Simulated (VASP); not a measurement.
# TaAs (I4_1md) in VASP: a series of runs, part 2 of 2

VASP 6.6.1. The steps go on from the part before.

### 3 Single point, PBE (17.24 Å³/atom)

This run uses another cell than the first one, of 17.24 Å³/atom.

File INCAR:

```
SYSTEM = TaAs
PREC = Accurate
ENCUT = 520
EDIFF = 1E-6
ISMEAR = 0
SIGMA = 0.05
LREAL = .False.
LASPH = .True.
NELM = 100
ALGO = Normal
ISIF = 2
LWAVE = .False.
LCHARG = .True.
GGA = PE
LELF = .True.
LVHAR = .True.
NBANDS = 24
```

File KPOINTS:

```
regular mesh
0
Gamma
  16 16 16
  0 0 0
```

File POSCAR:

```
TaAs
1.0
   -1.7218524572      1.7218524572      5.8143621970
    1.7218524572     -1.7218524572      5.8143621970
    1.7218524572      1.7218524572     -5.8143621970
Ta As
2 2
Direct
    0.5003092693      1.0003092693      0.5000000000
    0.7503092693      0.7503092693      0.0000000000
    0.0822901507      0.5822901507      0.5000000000
    0.3322901507      0.3322901507      0.0000000000
```

Potentials or basis: VASP PAW PBE potentials, release 64 (Ta_pv, As).

The run is started by

```sh
cat potpaw_PBE.64/Ta_pv/POTCAR potpaw_PBE.64/As/POTCAR > POTCAR
mpirun -np 1 vasp_std > vasp.out
```

OUTCAR:

```text
SYSTEM = TaAs
   PREC = Accurate
   ENCUT = 520
   EDIFF = 1E-6
   ISMEAR = 0
   LREAL = .False.
   LASPH = .True.
   NELM = 100
   ISIF = 2
   GGA = PE

 ion  position               nearest neighbor table
   1  0.500  0.000  0.500-   4 2.60   4 2.60   3 2.62   3 2.62   3 2.62   3 2.62   2 3.38   2 3.38
                             2 3.38   2 3.38
   2  0.750  0.750  0.000-   3 2.60   3 2.60   4 2.62   4 2.62   4 2.62   4 2.62   1 3.38   1 3.38
                             1 3.38   1 3.38
   3  0.082  0.582  0.500-   2 2.60   2 2.60   1 2.62   1 2.62   1 2.62   1 2.62
   4  0.332  0.332  0.000-   1 2.60   1 2.60   2 2.62   2 2.62   2 2.62   2 2.62

[... 852 lines left out ...]
  -------------------------------------------------------------------------------------
  Total        1.8045891      1.8045891      1.7523898      0.0000000      0.0000000      0.0000000
  in kB       41.9309770     41.9309770     40.7180861      0.0000000      0.0000000      0.0000000
  external PRESSURE =      41.5266800 kB  Pullay stress =       0.0000000 kB

 VOLUME and BASIS-vectors are now :
 -----------------------------------------------------------------------------
  energy-cutoff  :      520.00
  volume of cell :       68.95
      direct lattice vectors                 reciprocal lattice vectors
    -1.721852457  1.721852457  5.814362197     0.000000000  0.290384927  0.085993955
     1.721852457 -1.721852457  5.814362197     0.290384927  0.000000000  0.085993955
     1.721852457  1.721852457 -5.814362197     0.290384927  0.290384927  0.000000000

 POSITION                                       TOTAL-FORCE (eV/Angst)
 -----------------------------------------------------------------------------------
      0.00000      1.72185      0.00360         0.000000      0.000000      0.001822
      0.00000      0.00000      8.72514         0.000000      0.000000      0.001822
      1.72185     -0.00000      0.95693         0.000000      0.000000     -0.001822
      0.00000      0.00000      3.86411        -0.000000     -0.000000     -0.001822
 -----------------------------------------------------------------------------------
    total drift:                                0.000000      0.000000      0.000222

  FREE ENERGIE OF THE ION-ELECTRON SYSTEM (eV)
  ---------------------------------------------------
  free  energy   TOTEN  =       -35.0970285300 eV

  energy  without entropy=      -35.0965475304  energy(sigma->0) =      -35.09678803
```

OSZICAR:

```text
N       E                     dE             d eps       ncg     rms          rms(c)
DAV:   1     0.241194368100E+03    0.24119E+03   -0.16532E+04 16760   0.129E+03
DAV:   2    -0.269146311228E+02   -0.26811E+03   -0.25632E+03 19656   0.350E+02
DAV:   3    -0.367269930827E+02   -0.98124E+01   -0.95998E+01 22032   0.610E+01
DAV:   4    -0.368548210415E+02   -0.12783E+00   -0.12770E+00 18824   0.711E+00
DAV:   5    -0.368563062802E+02   -0.14852E-02   -0.14848E-02 22088   0.684E-01    0.214E+01
DAV:   6    -0.352022935137E+02    0.16540E+01   -0.39915E+00 20016   0.127E+01    0.912E+00
DAV:   7    -0.351122555242E+02    0.90038E-01   -0.40887E-01 22176   0.414E+00    0.270E+00
DAV:   8    -0.350971142484E+02    0.15141E-01   -0.32111E-02 18888   0.872E-01    0.236E-01
DAV:   9    -0.350970070487E+02    0.10720E-03   -0.26042E-03 21224   0.280E-01    0.120E-01
DAV:  10    -0.350970373294E+02   -0.30281E-04   -0.29433E-04 19792   0.136E-01    0.187E-02
DAV:  11    -0.350970319433E+02    0.53861E-05   -0.12368E-05 21456   0.234E-02    0.119E-02
DAV:  12    -0.350970284466E+02    0.34967E-05   -0.43789E-06 20320   0.157E-02    0.165E-03
DAV:  13    -0.350970285300E+02   -0.83425E-07   -0.15734E-07 11128   0.278E-03
   1 F= -.35097029E+02 E0= -.35096788E+02  d E =-.481000E-03
```

It took 33 min on 1 thread of Intel Xeon 8259CL, shared host; peak memory 0.72 GiB.

Results:

```yaml
Free_energy: -35.0970 eV
Pressure: 4.2 GPa
Band_gap_on_the_k_mesh: zero (bands 16 and 17 overlap by 0.05 eV)
```

Stress tensor (GPa, compression positive):
```
4.19 0.00 0.00
0.00 4.19 0.00
0.00 0.00 4.07
```

Levels at points of the mesh, in eV from the Fermi level:
```csv
k point,band 13,band 14,band 15,band 16,band 17,band 18,band 19,band 20
"(0.00, 0.00, 0.00)",-2.37,-1.93,-1.66,-1.66,0.88,1.57,2.39,3.10
"(0.50, 0.00, 0.00)",-2.49,-2.31,-1.57,-0.23,0.11,1.39,2.29,2.46
"(0.50, 0.50, 0.00)",-3.19,-3.19,-1.15,-1.15,2.80,2.80,3.10,3.10
"(0.50, 0.50, 0.50)",-2.84,-2.84,-0.96,-0.96,1.21,1.21,2.34,2.34
```

Caveat: the cell stands under pressure; spin-orbit coupling is left out, which moves the levels of the heavy elements.

### 4 Single point, PBE

This run uses another cell than the first one, of 17.59 Å³/atom.

File INCAR:

```
ALGO = Normal
EDIFF = 1E-7
ENCUT = 520
GGA = PE
ISIF = 2
ISMEAR = 0
LASPH = T
LCHARG = T
LELF = T
LREAL = F
LVHAR = T
LWAVE = F
NBANDS = 24
NELM = 60
PREC = Accurate
SIGMA = 0.05
```

File KPOINTS:

```
k-points
0
Gamma
  16 16 16
```

File POSCAR:

```
TaAs
1.0
   -1.7313530361      1.7313530361      5.8680878912
    1.7313530361     -1.7313530361      5.8680878912
    1.7313530361      1.7313530361     -5.8680878912
Ta As
2 2
Direct
    0.5001693820      1.0001693820      0.5000000000
    0.7501693820      0.7501693820      0.0000000000
    0.0824300380      0.5824300380      0.5000000000
    0.3324300380      0.3324300380      0.0000000000
```

The run is started by

```sh
cat potpaw_PBE.64/Ta_pv/POTCAR potpaw_PBE.64/As/POTCAR > POTCAR
mpirun -np 1 vasp_std > vasp.out
```

Wall time 37 min (1 thread of Intel Xeon 8259CL, shared host); peak memory 0.72 GiB.

Results (log left out):

```yaml
Free_energy: -35.1170 eV
Pressure: 0.4 GPa
Band_gap_on_the_k_mesh: zero (bands 16 and 17 overlap by 0.06 eV)
```

Forces in eV/Å, atoms in the order of the input:
```
Ta   0.000  0.000  0.002
Ta   0.000  0.000  0.002
As   0.000  0.000 -0.002
As   0.000  0.000 -0.002
```

Stress tensor (GPa, compression positive):
```
0.47 0.00 0.00
0.00 0.47 0.00
0.00 0.00 0.35
```

Levels at points of the mesh, in eV from the Fermi level:
| k point | band 13 | band 14 | band 15 | band 16 | band 17 | band 18 | band 19 | band 20 |
| --- | --- | --- | --- | --- | --- | --- | --- | --- |
| (0.00, 0.00, 0.00) | -2.32 | -1.91 | -1.64 | -1.64 | 0.87 | 1.53 | 2.31 | 3.02 |
| (0.50, 0.00, 0.00) | -2.44 | -2.30 | -1.54 | -0.26 | 0.11 | 1.35 | 2.22 | 2.40 |
| (0.50, 0.50, 0.00) | -3.17 | -3.17 | -1.13 | -1.13 | 2.73 | 2.73 | 3.01 | 3.01 |
| (0.50, 0.50, 0.50) | -2.76 | -2.76 | -0.96 | -0.96 | 1.18 | 1.18 | 2.26 | 2.26 |

Caveat: spin-orbit coupling is left out, which moves the levels of the heavy elements.

### 5 The runs side by side

| cell | gap on the mesh (eV) | pressure (GPa) |
| --- | --- | --- |
| a = 6.248 Å, angles 148.2, 148.2, 45.6°, 4 atoms, atomic positions A | none | 8.3 |
| a = 6.304 Å, angles 148.3, 148.3, 45.4°, 4 atoms, atomic positions B | none | 4.2 |
| a = 6.358 Å, angles 148.4, 148.4, 45.3°, 4 atoms, atomic positions C | none | 0.4 |

Alike in all rows: task single point; level PBE; potentials or basis VASP PAW PBE potentials, release 64 (Ta_pv, As); no spin polarisation; k mesh 16 × 16 × 16; cutoff (eV) 520; smearing gaussian 0.05 eV.

Caveats: spin-orbit coupling is left out, which moves the levels of the heavy elements; the cell stands under pressure (at least some runs).

Total energies depend on the potentials used, so only differences within one code and one set of settings carry meaning.
